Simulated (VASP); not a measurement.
# DyGe3P (P4/mmm) in VASP: relaxation of cell and atoms with PBE

Aim: the relaxation of cell and atoms of DyGe3P with PBE.

All numbers are computed with VASP 6.6.1; they aren't measurements. Logs are shortened: lines on timing, memory, paths and dates and some standing lists are left out, and cuts for length are marked.

## Step 1: The cell of the first run

It takes space group P4/mmm (No. 123, tetragonal). Conventional cell: a = 3.639 Å, b = 3.639 Å, c = 8.033 Å, α = 90.00°, β = 90.00°, γ = 90.00°. Within 4.1 Å of Dy (site symmetry 4/mmm) lie 10 Ge at 3.03 to 4.02 Å and 4 Dy at 3.64 Å. Within 3.2 Å of Ge (site symmetry 4mm) lie 1 P at 2.42 Å and 4 Dy at 3.03 Å and 1 Ge at 3.19 Å. Within 3.7 Å of Ge (site symmetry 4/mmm) lie 4 P at 2.57 Å and 12 Ge at 3.53 to 3.64 Å. Within 3.2 Å of P (site symmetry 4/mmm) lie 6 Ge at 2.42 to 2.57 Å.

The cell was generated, and may not be a known phase.

## Step 2: Relaxation of cell and atoms, PBE

The input, INCAR:

```
ALGO = Normal ; EDIFF = 1E-7
EDIFFG = -0.01 ; ENCUT = 500
GGA = PE ; GGA_COMPAT = F
IBRION = 2 ; ISIF = 3
ISMEAR = 0 ; LASPH = T
LCHARG = F ; LMAXMIX = 6
LREAL = F ; LWAVE = F
NELM = 200 ; NELMIN = 4
NSW = 100 ; PREC = Accurate
SIGMA = 0.1
```

The input, KPOINTS:

```
k-points
0
Gamma
  10 10 6
```

The input, POSCAR:

```
DyGe3P
1.0
    3.6390464904      0.0000000000      0.0000000000
    0.0000000000      3.6390464904      0.0000000000
    0.0000000000      0.0000000000      8.0331732606
Dy Ge P
1 3 1
Direct
    0.0000000000      0.0000000000      0.0000000000
    0.5000000000      0.5000000000      0.8014829276
    0.5000000000      0.5000000000      0.1985170724
    0.0000000000      0.0000000000      0.5000000000
    0.5000000000      0.5000000000      0.5000000000
```

Potentials or basis: VASP PAW PBE potentials, release 64 (Dy_3, Ge_d, P), 4f in core.

Command:

```bash
cat potpaw_PBE.64/Dy_3/POTCAR potpaw_PBE.64/Ge_d/POTCAR potpaw_PBE.64/P/POTCAR > POTCAR
mpirun -np 1 vasp_std > vasp.out
```

OUTCAR:

```text
EDIFF = 1E-7
   EDIFFG = -0.01
   ENCUT = 500
   GGA = PE
   IBRION = 2
   ISIF = 3
   ISMEAR = 0
   LASPH = T
   LREAL = F
   NELM = 200
   NELMIN = 4
   NSW = 100
   PREC = Accurate

 ion  position               nearest neighbor table
   1  0.000  0.000  0.000-   2 3.03   3 3.03   2 3.03   3 3.03   2 3.03   3 3.03   2 3.03   3 3.03

   2  0.500  0.500  0.801-   5 2.42   1 3.03   1 3.03   1 3.03   1 3.03
   3  0.500  0.500  0.199-   5 2.42   1 3.03   1 3.03   1 3.03   1 3.03
   4  0.000  0.000  0.500-   5 2.57   5 2.57   5 2.57   5 2.57
   5  0.500  0.500  0.500-   2 2.42   3 2.42   4 2.57   4 2.57   4 2.57   4 2.57

  LATTYP: Found a simple tetragonal cell.
 ALAT       =     3.6390464904
 C/A-ratio  =     2.2074939910

  Lattice vectors:

 A1 = (   3.6390464904,   0.0000000000,   0.0000000000)
 A2 = (   0.0000000000,   3.6390464904,   0.0000000000)
 A3 = (   0.0000000000,   0.0000000000,   8.0331732606)

Analysis of symmetry for initial positions (statically):
=====================================================================
 Subroutine PRICEL returns:
 Original cell was already a primitive cell.

 Routine SETGRP: Setting up the symmetry group for a
 simple tetragonal supercell.

 Subroutine GETGRP returns: Found 16 space group operations
 (whereof 16 operations were pure point group operations)
 out of a pool of 16 trial point group operations.

The static configuration has the point symmetry D_4h.

Analysis of symmetry for dynamics (positions and initial velocities):
=====================================================================
 Subroutine PRICEL returns:
 Original cell was already a primitive cell.

 Routine SETGRP: Setting up the symmetry group for a
 simple tetragonal supercell.

 Subroutine GETGRP returns: Found 16 space group operations
 (whereof 16 operations were pure point group operations)
 out of a pool of 16 trial point group operations.

The dynamic configuration has the point symmetry D_4h.

 Subroutine INISYM returns: Found 16 space group operations
 (whereof 16 operations are pure point group operations),
 and found     1 'primitive' translations

----------------------------------------------------------------------------------------

                                     Primitive cell

  volume of cell :     106.3806

  direct lattice vectors                    reciprocal lattice vectors
     3.639046490  0.000000000  0.000000000     0.274797259  0.000000000  0.000000000
     0.000000000  3.639046490  0.000000000     0.000000000  0.274797259  0.000000000
     0.000000000  0.000000000  8.033173261     0.000000000  0.000000000  0.124483808

  length of vectors
     3.639046490  3.639046490  8.033173261     0.274797259  0.274797259  0.124483808

  position of ions in fractional coordinates (direct lattice)
     0.000000000  0.000000000  0.000000000
     0.500000000  0.500000000  0.801482928
     0.500000000  0.500000000  0.198517072
     0.000000000  0.000000000  0.500000000
     0.500000000  0.500000000  0.500000000

  ion indices of the primitive-cell ions
   primitive index   ion index
                 1           1
                 2           2
                 3           3
                 4           4
                 5           5

----------------------------------------------------------------------------------------

 KPOINTS: k-points

Automatic generation of k-mesh.
 Grid dimensions read from file:
 generate k-points for:   10   10    6

 Generating k-lattice:

  Cartesian coordinates                     Fractional coordinates (reciprocal lattice)
     0.027479726  0.000000000  0.000000000     0.100000000  0.000000000  0.000000000
     0.000000000  0.027479726  0.000000000     0.000000000  0.100000000  0.000000000
     0.000000000  0.000000000  0.020747301     0.000000000  0.000000000  0.166666667

  Length of vectors
     0.027479726  0.027479726  0.020747301

  Shift w.r.t. Gamma in fractional coordinates (k-lattice)
     0.000000000  0.000000000  0.000000000

 Subroutine IBZKPT returns following result:
 ===========================================

 Found     84 irreducible k-points:

 Following reciprocal coordinates:
            Coordinates               Weight
  0.000000  0.000000  0.000000      1.000000
  0.100000  0.000000  0.000000      4.000000
  0.200000  0.000000  0.000000      4.000000
  0.300000  0.000000  0.000000      4.000000
  0.400000  0.000000  0.000000      4.000000
  0.500000  0.000000  0.000000      2.000000
[... 16 lines left out ...]
  0.100000  0.000000  0.166667      8.000000
  0.200000  0.000000  0.166667      8.000000
 [... further k-points ...]
   k-points           NKPTS =     84   k-points in BZ     NKDIM =     84   number of bands    NBANDS=     33
   number of dos      NEDOS =    301   number of ions     NIONS =      5
   total plane-waves  NPLWV =  47040
   dimension x,y,z NGX =    28 NGY =   28 NGZ =   60
   dimension x,y,z NGXF=    56 NGYF=   56 NGZF=  120
   ions per type =               1   3   1
   NGX,Y,Z   is equivalent  to a cutoff of  12.79, 12.79, 12.42 a.u.
   NGXF,Y,Z  is equivalent  to a cutoff of  25.58, 25.58, 24.83 a.u.
 SYSTEM =  unknown system
   PREC   = accura    normal or accurate (medium, high low for compatibility)
   ISTART =      0    job   : 0-new  1-cont  2-samecut
   ICHARG =      2    charge: 1-file 2-atom 10-const
   ISPIN  =      1    spin polarized calculation?
   LNONCOLLINEAR =      F non collinear calculations
   LSORBIT =      F    spin-orbit coupling
   LASPH  =      T    aspherical Exc in radial PAW
   ENCUT  =  500.0 eV  36.75 Ry    6.06 a.u.   6.63  6.63 14.65*2*pi/ulx,y,z
   NELM   =    200;   NELMIN=  4; NELMDL= -5     # of ELM steps
   EDIFF  = 0.1E-06   stopping-criterion for ELM
   LREAL  =      F    real-space projection
   EDIFFG = -.1E-01   stopping-criterion for IOM
   NSW    =    100    number of steps for IOM
   IBRION =      2    ionic relax: 0-MD 1-quasi-New 2-CG
   NFREE  =      1    steps in history (QN), initial steepest desc. (CG)
   ISIF   =      3    stress and relaxation
   ISYM   =      2    0-nonsym 1-usesym 2-fastsym
   POTIM  = 0.5000    time-step for ionic-motion
   TEBEG  =    0.0;   TEEND  =   0.0 temperature during run
   PSTRESS=    0.0 pullay stress
   NELECT =      56.0000    total number of electrons
   NUPDOWN=      -1.0000    fix difference up-down
   EMIN   =  10.00;   EMAX   =-10.00  energy-range for DOS
   EFERMI =   0.00;   METHOD = LEGACY
   ISMEAR =     0;   SIGMA  =   0.10  broadening in eV -4-tet -1-fermi 0-gaus
   EFERMI_NEDOS =   21; number of points for ismear=-14 and -15
   IALGO  =     38    algorithm
   IMIX   =      4    mixing-type and parameters
     AMIX     =   0.40;   BMIX     =  1.00
     AMIX_MAG =   1.60;   BMIX_MAG =  1.00
  volume/ion in A,a.u.               =      21.28       143.58
  Fermi-wavevector in a.u.,A,eV,Ry     =   1.321854  2.497941 23.773422  1.747297
  Thomas-Fermi vector in A             =   2.451577
   LORBIT       =      0    0 simple, 1 ext, 2 COOP (PROOUT), +10 PAW based schemes
   GGA     = PE    functional components
   LHFCALC =     F    Hartree Fock is set to
   AEXX    =    0.0000 exact exchange contribution
   IVDW    =     0    specifies the selected vdW correction
   LEPSILON=     F    determine dielectric tensor
   LRPA    =     F    only Hartree local field effects (RPA)
 conjugate gradient relaxation of ions
 non-spin polarized calculation
 Gauss-broadening in eV      SIGMA  =   0.10
  energy-cutoff  :      500.00
  volume of cell :      106.38
 maximum number of plane-waves:      2724
 NGX is ok and might be reduce to    28

--------------------------------------- Ionic step        1  -------------------------------------------

 number of electron      56.0000049 magnetization

 Free energy of the ion-electron system (eV)
  ---------------------------------------------------
  ext. energy  EPLUGINS =         0.00000000
  ---------------------------------------------------
  free energy    TOTEN  =       -23.54050416 eV

  energy without entropy =      -23.52273984  energy(sigma->0) =      -23.53162200

------------------------ aborting loop because EDIFF is reached ----------------------------------------

  FORCE on cell =-STRESS in cart. coord.  units (eV):
  Direction    XX          YY          ZZ          XY          YZ          ZX
  --------------------------------------------------------------------------------------
  -------------------------------------------------------------------------------------
  Total        0.7113017      0.7113017     -0.7850324      0.0000000      0.0000000      0.0000000
  in kB       10.7127769     10.7127769    -11.8232211      0.0000000      0.0000000      0.0000000
  external PRESSURE =       3.2007776 kB  Pullay stress =       0.0000000 kB
[... 98 lines left out ...]
  FREE ENERGIE OF THE ION-ELECTRON SYSTEM (eV)
  ---------------------------------------------------
  free  energy   TOTEN  =       -23.5550638881 eV

  energy  without entropy=      -23.5387287055  energy(sigma->0) =      -23.54689630

[... ionic steps 4 to 17 ...]

--------------------------------------- Ionic step       18  -------------------------------------------

 number of electron      55.9999937 magnetization

------------------------ aborting loop because EDIFF is reached ----------------------------------------

  FORCE on cell =-STRESS in cart. coord.  units (eV):
  Direction    XX          YY          ZZ          XY          YZ          ZX
  --------------------------------------------------------------------------------------
  -------------------------------------------------------------------------------------
  Total        0.0587164      0.0587164      0.0680463      0.0000000      0.0000000      0.0000000
  in kB        0.8705043      0.8705043      1.0088265      0.0000000      0.0000000      0.0000000
  external PRESSURE =       0.9166117 kB  Pullay stress =       0.0000000 kB
[... 63 lines left out ...]
  energy  without entropy=      -23.5657980913  energy(sigma->0) =      -23.57416355

--------------------------------------- Ionic step       20  -------------------------------------------

 number of electron      55.9999940 magnetization

 Free energy of the ion-electron system (eV)
  ---------------------------------------------------
  ext. energy  EPLUGINS =         0.00000000
  ---------------------------------------------------
  free energy    TOTEN  =       -23.58256885 eV

  energy without entropy =      -23.56586187  energy(sigma->0) =      -23.57421536

 E-fermi :   5.1508     XC(G=0): -10.5178

 val. band max:        5.1499647045   @ k =   0.0000   0.0000   0.1667
 cond. band min:       5.1603277557   @ k =   0.0000   0.0000   0.3333
 fundamental gap:      0.0103630512
 Fermi energy:         5.1507579622

 k-point     1 :       0.0000    0.0000    0.0000
  band No.  band energies     occupation
      1     -19.5016      2.00000
      2     -19.4836      2.00000
      3     -19.4836      2.00000
      4     -19.4784      2.00000
      5     -19.4756      2.00000
      6     -19.1783      2.00000
[... 853 lines left out ...]
     32       7.2664      0.00000
     33       9.2483      0.00000

 [... further k-points ...]

------------------------ aborting loop because EDIFF is reached ----------------------------------------

  FORCE on cell =-STRESS in cart. coord.  units (eV):
  Direction    XX          YY          ZZ          XY          YZ          ZX
  --------------------------------------------------------------------------------------
  -------------------------------------------------------------------------------------
  Total       -0.0068107     -0.0068107      0.0053444      0.0000000      0.0000000      0.0000000
  in kB       -0.1007825     -0.1007825      0.0790846      0.0000000      0.0000000      0.0000000
  external PRESSURE =      -0.0408268 kB  Pullay stress =       0.0000000 kB
[... 20 lines left out ...]
  FREE ENERGIE OF THE ION-ELECTRON SYSTEM (eV)
  ---------------------------------------------------
  free  energy   TOTEN  =       -23.5825688506 eV

  energy  without entropy=      -23.5658618719  energy(sigma->0) =      -23.57421536

 reached required accuracy - stopping structural energy minimisation
```

It took 61 min on 1 thread of AMD EPYC 7R13 (Zen 3), shared host; peak memory 0.37 GiB.

What came out:

```
Free energy                           : -23.5826 eV
Relaxed volume                        : 21.65 Å³/atom
Relaxed cell                          : a = 3.798 Å, b = 3.798 Å, c = 7.507 Å, α = 90.00°, β = 90.00°, γ = 90.00°
Space group after relaxing (to 0.1 Å) : P4/mmm (No. 123)
Energy gained by relaxing             : 8.4 meV/atom
Ionic steps                           : 20
Pressure after relaxing               : 0.0 GPa
Band gap on the k mesh                : zero (bands 28 and 29 overlap by 2.26 eV)
```

Step by step:
```csv
step,energy change (eV),largest force (eV/Å),pressure (GPa),volume (Å³)
1,0.0000,0.0346,0.32,106.38
2,-0.0116,0.0882,0.00,107.03
3,-0.0146,0.1913,-0.24,107.54
4,-0.0190,0.1724,0.03,107.17
5,-0.0247,0.1449,0.73,106.23
6,-0.0277,0.1218,0.61,106.50
7,-0.0341,0.0467,0.14,107.31
8,-0.0357,0.0514,-0.67,108.93
9,-0.0364,0.0246,-0.41,108.38
10,-0.0385,0.0283,-0.29,108.34
11,-0.0403,0.0499,-0.16,108.29
12,-0.0366,0.1689,0.18,108.15
13,-0.0407,0.0574,-0.12,108.27
14,-0.0406,0.1057,0.02,108.21
15,-0.0409,0.0713,-0.07,108.25
16,-0.0409,0.0802,-0.05,108.24
17,-0.0419,0.0312,0.04,108.13
18,-0.0420,0.0068,0.09,108.07
19,-0.0420,0.0083,0.09,108.07
20,-0.0421,0.0002,0.00,108.27
```

Final structure:
```cif
data_structure
_symmetry_space_group_name_H-M 'P 1'
_symmetry_Int_Tables_number 1
_cell_length_a 3.7978
_cell_length_b 3.7978
_cell_length_c 7.5068
_cell_angle_alpha 90.000
_cell_angle_beta 90.000
_cell_angle_gamma 90.000
_cell_volume 108.27
loop_
_atom_site_label
_atom_site_type_symbol
_atom_site_fract_x
_atom_site_fract_y
_atom_site_fract_z
_atom_site_occupancy
Dy1 Dy 0.00000 0.00000 0.00000 1
Ge1 Ge 0.50000 0.50000 0.81786 1
Ge2 Ge 0.50000 0.50000 0.18214 1
Ge3 Ge 0.00000 0.00000 0.50000 1
P1 P 0.50000 0.50000 0.50000 1
```

Levels at points of the mesh, in eV from the Fermi level:
```csv
k point,band 26,band 27,band 28,band 29,band 30,band 31
"(0.00, 0.00, 0.00)",-1.26,-0.01,0.59,0.59,1.20,1.63
"(0.50, 0.00, 0.00)",-1.47,0.02,0.04,0.98,1.18,1.56
"(0.50, 0.50, 0.00)",-2.25,-1.16,-1.16,-0.46,0.18,0.46
"(0.00, 0.00, 0.50)",0.01,0.43,0.90,0.90,1.25,1.25
"(0.50, 0.00, 0.50)",-0.67,-0.64,-0.57,0.92,1.09,1.22
"(0.50, 0.50, 0.50)",-2.01,-2.01,-1.37,-1.37,-0.65,4.45
```

Caveat: spin-orbit coupling is left out, which moves the levels of the heavy elements; the 4f electrons are frozen in the core, so they carry no moment and show no levels.
